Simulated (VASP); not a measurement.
Write the native input for VASP 6.6.1 that does the following.

```yaml
Task: electric field gradients
Functional: PBE
Potentials_or_basis: VASP PAW PBE potentials, release 64 (Lu)
Cutoff: 520 eV
k_mesh: 15 × 15 × 15
Occupations: fermi-dirac, width 0.08 eV
Spin: non-collinear spin, zero start, spin-orbit coupling
Starting_moments: "[[0.0, 0.0, 0.0]] μB"
Dipole_correction: no
Further_INCAR_settings: ALGO = Normal; EDIFF = 1e-08; NBANDS = 36
```

The structure of Lu lies in POSCAR:

```
Lu
1.0
   -1.9499657094      1.9499657094      1.9499657094
    1.9499657094     -1.9499657094      1.9499657094
    1.9499657094      1.9499657094     -1.9499657094
Lu
1
Direct
    0.0000000000      0.0000000000      0.0000000000
```

This isn't the form of Lu at room conditions, which is hcp.

One way to write it, as run:

INCAR

```
PREC     = Accurate       # precision mode
ENCUT    = 520            # plane-wave cutoff, eV
EDIFF    = 1E-8           # SCF threshold, eV
ISMEAR   = -1             # smearing method
SIGMA    = 0.08           # smearing width, eV
LREAL    = False          # projectors in reciprocal space
LASPH    = True           # aspherical terms in the spheres
NELM     = 200            # most SCF steps
ALGO     = Normal         # electronic algorithm
ISIF     = 2              # what is computed and relaxed
LWAVE    = False          # write WAVECAR
LCHARG   = False          # write CHGCAR
MAGMOM   = 0 0 0          # initial moments
LORBIT   = 11             # projections on sites
LSORBIT  = True           # spin-orbit coupling
GGA_COMPAT= False        
LORBMOM  = True         
GGA      = PE             # functional
LEFG     = True         
NBANDS   = 36             # bands
```

KPOINTS

```
regular mesh
0
Gamma
  15 15 15
```

Potentials or basis: VASP PAW PBE potentials, release 64 (Lu).

The run is started by

```bash
$ cat potpaw_PBE.64/Lu/POTCAR > POTCAR
$ mpirun -np 1 vasp_ncl > vasp.out
```

Results of the run:

```yaml
Pressure: -0.3 GPa
Net_moment: 0.00 μB per cell
Largest_electric_field_gradient_by_atom: under 0.05 V/Å² on every atom
Valence_electrons_inside_the_program's_atomic_spheres: Lu 23.11
```

It took 8 min on 1 thread of Intel Xeon 8259CL, on a shared host, peak memory 0.37 GiB.
